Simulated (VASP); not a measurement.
# TaCl2F (P6_3/mmc) in VASP: notebook

Runs on TaCl2F. Level: PBE. Tasks: single point.

Everything below comes from runs of VASP 6.6.1. Logs are shortened: lines on timing, memory, paths and dates and some standing lists are left out, and cuts for length are marked.

**1. The cell of the first run**

The structure is hexagonal, space group P6_3/mmc (No. 194). Conventional cell: a = 3.263 Å, b = 3.263 Å, c = 13.855 Å, α = 90.00°, β = 90.00°, γ = 120.00°. Within 3.3 Å of Ta (site symmetry -3m) lie 6 Cl at 2.50 Å and 6 Ta at 3.26 Å. Within 3.3 Å of Cl (site symmetry 3m) lie 3 Ta at 2.50 Å and 3 F at 2.62 Å and 6 Cl at 3.26 Å. F (site symmetry -6m2) has 6 Cl at 2.62 Å and 6 F at 3.26 Å within 3.5 Å.

The cell was generated, and may not be a known phase.

**2. Single point, PBE**

The input, INCAR:

```
PREC     = Accurate       # precision mode
ENCUT    = 600            # plane-wave cutoff, eV
EDIFF    = 1E-6           # SCF threshold, eV
ISMEAR   = 0              # smearing method
SIGMA    = 0.15           # smearing width, eV
LREAL    = F              # projectors in reciprocal space
LASPH    = T              # aspherical terms in the spheres
NELM     = 120            # most SCF steps
ALGO     = Normal         # electronic algorithm
ISIF     = 2              # what is computed and relaxed
LWAVE    = F              # write WAVECAR
LCHARG   = F              # write CHGCAR
GGA      = PE             # functional
NBANDS   = 42             # bands
GGA_COMPAT= F
```

The input, KPOINTS:

```
Automatic mesh
0
Gamma
  4 4 1
```

The input, POSCAR:

```
TaCl2F
1.0
    3.2626042570      0.0000000000      0.0000000000
   -1.6313021285      2.8254981691      0.0000000000
    0.0000000000      0.0000000000     13.8545564512
Ta Cl F
2 4 2
Direct
    0.0000000000      0.0000000000      0.0000000000
    0.0000000000      0.0000000000      0.5000000000
    0.3333333333      0.6666666667      0.6187921342
    0.6666666667      0.3333333333      0.1187921342
    0.3333333333      0.6666666667      0.8812078658
    0.6666666667      0.3333333333      0.3812078658
    0.3333333333      0.6666666667      0.2500000000
    0.6666666667      0.3333333333      0.7500000000
```

Potentials or basis: VASP PAW PBE potentials, release 64 (Ta_pv, Cl, F).

The run is started by

```console
> cat potpaw_PBE.64/Ta_pv/POTCAR potpaw_PBE.64/Cl/POTCAR potpaw_PBE.64/F/POTCAR > POTCAR
> mpirun -np 1 vasp_std > vasp.out
```

OUTCAR:

```text
PREC = Accurate
   ENCUT = 600
   EDIFF = 1E-6
   ISMEAR = 0
   LREAL = F
   LASPH = T
   NELM = 120
   ISIF = 2
   GGA = PE

 ion  position               nearest neighbor table
   1  0.000  0.000  0.000-   4 2.50   5 2.50   4 2.50   5 2.50   4 2.50   5 2.50
   2  0.000  0.000  0.500-   3 2.50   6 2.50   6 2.50   3 2.50   6 2.50   3 2.50
   3  0.333  0.667  0.619-   2 2.50   2 2.50   2 2.50
   4  0.667  0.333  0.119-   1 2.50   1 2.50   1 2.50
   5  0.333  0.667  0.881-   1 2.50   1 2.50   1 2.50
   6  0.667  0.333  0.381-   2 2.50   2 2.50   2 2.50
   7  0.333  0.667  0.250-
   8  0.667  0.333  0.750-

  LATTYP: Found a hexagonal cell.
 ALAT       =     3.2626042570
 C/A-ratio  =     4.2464716404

  Lattice vectors:

 A1 = (   3.2626042570,   0.0000000000,   0.0000000000)
 A2 = (  -1.6313021285,   2.8254981691,   0.0000000000)
 A3 = (   0.0000000000,   0.0000000000,  13.8545564512)

Analysis of symmetry for initial positions (statically):
=====================================================================
 Subroutine PRICEL returns:
 Original cell was already a primitive cell.

 Routine SETGRP: Setting up the symmetry group for a
 hexagonal supercell.

 Subroutine GETGRP returns: Found 24 space group operations
 (whereof 12 operations were pure point group operations)
 out of a pool of 24 trial point group operations.

The static configuration has the point symmetry D_3d.
 The point group associated with its full space group is D_6h.

Analysis of symmetry for dynamics (positions and initial velocities):
=====================================================================
 Subroutine PRICEL returns:
 Original cell was already a primitive cell.

 Routine SETGRP: Setting up the symmetry group for a
 hexagonal supercell.

 Subroutine GETGRP returns: Found 24 space group operations
 (whereof 12 operations were pure point group operations)
 out of a pool of 24 trial point group operations.

The dynamic configuration has the point symmetry D_3d.
 The point group associated with its full space group is D_6h.

 Subroutine INISYM returns: Found 24 space group operations
 (whereof 12 operations are pure point group operations),
 and found     1 'primitive' translations

----------------------------------------------------------------------------------------

                                     Primitive cell

  volume of cell :     127.7180

  direct lattice vectors                    reciprocal lattice vectors
     3.262604257  0.000000000  0.000000000     0.306503615  0.176959945  0.000000000
    -1.631302129  2.825498169  0.000000000     0.000000000  0.353919890  0.000000000
     0.000000000  0.000000000 13.854556451     0.000000000  0.000000000  0.072178420

  length of vectors
     3.262604257  3.262604257 13.854556451     0.353919890  0.353919890  0.072178420

  position of ions in fractional coordinates (direct lattice)
     0.000000000  0.000000000  0.000000000
     0.000000000  0.000000000  0.500000000
     0.333333333  0.666666667  0.618792134
     0.666666667  0.333333333  0.118792134
     0.333333333  0.666666667  0.881207866
     0.666666667  0.333333333  0.381207866
     0.333333333  0.666666667  0.250000000
     0.666666667  0.333333333  0.750000000

  ion indices of the primitive-cell ions
   primitive index   ion index
                 1           1
                 2           2
                 3           3
                 4           4
                 5           5
                 6           6
                 7           7
                 8           8

----------------------------------------------------------------------------------------

 KPOINTS: Automatic mesh

Automatic generation of k-mesh.
 Grid dimensions read from file:
 generate k-points for:    4    4    1

 Generating k-lattice:

  Cartesian coordinates                     Fractional coordinates (reciprocal lattice)
     0.076625904  0.044239986  0.000000000     0.250000000  0.000000000  0.000000000
     0.000000000  0.088479972  0.000000000     0.000000000  0.250000000  0.000000000
     0.000000000  0.000000000  0.072178420     0.000000000  0.000000000  1.000000000

  Length of vectors
     0.088479972  0.088479972  0.072178420

  Shift w.r.t. Gamma in fractional coordinates (k-lattice)
     0.000000000  0.000000000  0.000000000

 Subroutine IBZKPT returns following result:
 ===========================================

 Found      4 irreducible k-points:

 Following reciprocal coordinates:
            Coordinates               Weight
  0.000000  0.000000  0.000000      1.000000
  0.250000  0.000000  0.000000      6.000000
  0.500000  0.000000  0.000000      3.000000
  0.250000  0.250000  0.000000      6.000000
   k-points           NKPTS =      4   k-points in BZ     NKDIM =      4   number of bands    NBANDS=     42
   number of dos      NEDOS =    301   number of ions     NIONS =      8
   total plane-waves  NPLWV =  87808
   dimension x,y,z NGX =    28 NGY =   28 NGZ =  112
   dimension x,y,z NGXF=    56 NGYF=   56 NGZF=  224
   ions per type =               2   4   2
   NGX,Y,Z   is equivalent  to a cutoff of  14.27, 14.27, 13.44 a.u.
   NGXF,Y,Z  is equivalent  to a cutoff of  28.53, 28.53, 26.88 a.u.
 SYSTEM =  unknown system
   PREC   = accura    normal or accurate (medium, high low for compatibility)
   ISTART =      0    job   : 0-new  1-cont  2-samecut
   ICHARG =      2    charge: 1-file 2-atom 10-const
   ISPIN  =      1    spin polarized calculation?
   LNONCOLLINEAR =      F non collinear calculations
   LSORBIT =      F    spin-orbit coupling
   LASPH  =      T    aspherical Exc in radial PAW
   ENCUT  =  600.0 eV  44.10 Ry    6.64 a.u.   6.52  6.52 27.67*2*pi/ulx,y,z
   NELM   =    120;   NELMIN=  2; NELMDL= -5     # of ELM steps
   EDIFF  = 0.1E-05   stopping-criterion for ELM
   LREAL  =      F    real-space projection
   EDIFFG = 0.1E-04   stopping-criterion for IOM
   NSW    =      0    number of steps for IOM
   IBRION =     -1    ionic relax: 0-MD 1-quasi-New 2-CG
   NFREE  =      0    steps in history (QN), initial steepest desc. (CG)
   ISIF   =      2    stress and relaxation
   ISYM   =      2    0-nonsym 1-usesym 2-fastsym
   POTIM  = 0.5000    time-step for ionic-motion
   TEBEG  =    0.0;   TEEND  =   0.0 temperature during run
   PSTRESS=    0.0 pullay stress
   NELECT =      64.0000    total number of electrons
   NUPDOWN=      -1.0000    fix difference up-down
   EMIN   =  10.00;   EMAX   =-10.00  energy-range for DOS
   EFERMI =   0.00;   METHOD = LEGACY
   ISMEAR =     0;   SIGMA  =   0.15  broadening in eV -4-tet -1-fermi 0-gaus
   EFERMI_NEDOS =   21; number of points for ismear=-14 and -15
   IALGO  =     38    algorithm
   IMIX   =      4    mixing-type and parameters
     AMIX     =   0.40;   BMIX     =  1.00
     AMIX_MAG =   1.60;   BMIX_MAG =  1.00
  volume/ion in A,a.u.               =      15.96       107.74
  Fermi-wavevector in a.u.,A,eV,Ry     =   1.300322  2.457252 23.005227  1.690836
  Thomas-Fermi vector in A             =   2.431528
   LORBIT       =      0    0 simple, 1 ext, 2 COOP (PROOUT), +10 PAW based schemes
   GGA     = PE    functional components
   LHFCALC =     F    Hartree Fock is set to
   AEXX    =    0.0000 exact exchange contribution
   IVDW    =     0    specifies the selected vdW correction
   LEPSILON=     F    determine dielectric tensor
   LRPA    =     F    only Hartree local field effects (RPA)
 non-spin polarized calculation
 Gauss-broadening in eV      SIGMA  =   0.15
  energy-cutoff  :      600.00
  volume of cell :      127.72
 maximum number of plane-waves:      4315
 NGX is ok and might be reduce to    28
   NGX = 13   NGY = 13   NGZ = 55

 number of electron      63.9999991 magnetization

 Free energy of the ion-electron system (eV)
  ---------------------------------------------------
  ext. energy  EPLUGINS =         0.00000000
  ---------------------------------------------------
  free energy    TOTEN  =       -41.30141327 eV

  energy without entropy =      -41.23834068  energy(sigma->0) =      -41.26987697

 E-fermi :   4.8439     XC(G=0): -10.7649

 val. band max:        4.7305500431   @ k =   0.0000   0.0000   0.0000
 cond. band min:       4.8873798873   @ k =   0.2500   0.2500   0.0000
 fundamental gap:      0.1568298442
 Fermi energy:         4.8439444743

 k-point     1 :       0.0000    0.0000    0.0000
  band No.  band energies     occupation
      1     -30.8625      2.00000
      2     -30.8625      2.00000
      3     -30.6248      2.00000
      4     -30.6248      2.00000
      5     -30.6248      2.00000
      6     -30.6248      2.00000
[... 34 lines left out ...]
     41       8.1403      0.00000
     42       8.6591      0.00000

 k-point     2 :       0.2500    0.0000    0.0000
  band No.  band energies     occupation
      1     -30.8261      2.00000
      2     -30.8261      2.00000
      3     -30.8084      2.00000
      4     -30.8084      2.00000
      5     -30.6671      2.00000
      6     -30.6671      2.00000
[... 34 lines left out ...]
     41       9.4789      0.00000
     42       9.5322      0.00000

 k-point     3 :       0.5000    0.0000    0.0000
  band No.  band energies     occupation
      1     -30.9882      2.00000
      2     -30.9882      2.00000
      3     -30.7866      2.00000
      4     -30.7866      2.00000
      5     -30.7089      2.00000
      6     -30.7089      2.00000
[... 34 lines left out ...]
     41       9.1955      0.00000
     42       9.2362      0.00000

 k-point     4 :       0.2500    0.2500    0.0000
  band No.  band energies     occupation
      1     -30.9195      2.00000
      2     -30.9195      2.00000
      3     -30.7893      2.00000
      4     -30.7893      2.00000
      5     -30.7778      2.00000
      6     -30.7778      2.00000
[... 34 lines left out ...]
     41      10.3492      0.00000
     42      10.3776      0.00000

------------------------ aborting loop because EDIFF is reached ----------------------------------------

  FORCE on cell =-STRESS in cart. coord.  units (eV):
  Direction    XX          YY          ZZ          XY          YZ          ZX
  --------------------------------------------------------------------------------------
  -------------------------------------------------------------------------------------
  Total       -0.5690656     -0.5690656     -0.2813777      0.0000000     -0.0000000      0.0000000
  in kB       -7.1387287     -7.1387287     -3.5297842      0.0000000     -0.0000000      0.0000000
  external PRESSURE =      -5.9357472 kB  Pullay stress =       0.0000000 kB

 VOLUME and BASIS-vectors are now :
 -----------------------------------------------------------------------------
  energy-cutoff  :      600.00
  volume of cell :      127.72
      direct lattice vectors                 reciprocal lattice vectors
     3.262604257  0.000000000  0.000000000     0.306503615  0.176959945  0.000000000
    -1.631302129  2.825498169  0.000000000     0.000000000  0.353919890  0.000000000
     0.000000000  0.000000000 13.854556451     0.000000000  0.000000000  0.072178420

 POSITION                                       TOTAL-FORCE (eV/Angst)
 -----------------------------------------------------------------------------------
      0.00000      0.00000      0.00000        -0.000000      0.000000      0.000000
      0.00000      0.00000      6.92728        -0.000000      0.000000      0.000000
     -0.00000      1.88367      8.57309        -0.000000      0.000000      0.014913
      1.63130      0.94183      1.64581         0.000000     -0.000000      0.014913
     -0.00000      1.88367     12.20874        -0.000000      0.000000     -0.014913
      1.63130      0.94183      5.28147         0.000000      0.000000     -0.014913
     -0.00000      1.88367      3.46364         0.000000     -0.000000     -0.000000
      1.63130      0.94183     10.39092        -0.000000      0.000000      0.000000
 -----------------------------------------------------------------------------------
    total drift:                                0.000000     -0.000000      0.000000

  FREE ENERGIE OF THE ION-ELECTRON SYSTEM (eV)
  ---------------------------------------------------
  free  energy   TOTEN  =       -41.3014132684 eV

  energy  without entropy=      -41.2383406755  energy(sigma->0) =      -41.26987697
```

Wall time 36 s (1 thread of Intel Xeon 8481C, shared host); peak memory 0.28 GiB.

What came out:

```
Free energy            : -41.3014 eV
Pressure               : -0.6 GPa
Largest force          : 0.015 eV/Å
Band gap on the k mesh : zero (bands 32 and 33 overlap by 0.16 eV)
```

Forces on the atoms (eV/Å):
```
Ta   0.000  0.000  0.000
Ta   0.000  0.000  0.000
Cl   0.000  0.000  0.015
Cl   0.000  0.000  0.015
Cl   0.000  0.000 -0.015
Cl   0.000  0.000 -0.015
F    0.000  0.000  0.000
F    0.000  0.000  0.000
```

Caveat: the k points lie up to 0.56 Å⁻¹ apart; spin-orbit coupling is left out, which moves the levels of the heavy elements.

[end of part 1 of 2]

The gap in the log of VASP goes by the Fermi energy; the results here count the filled bands.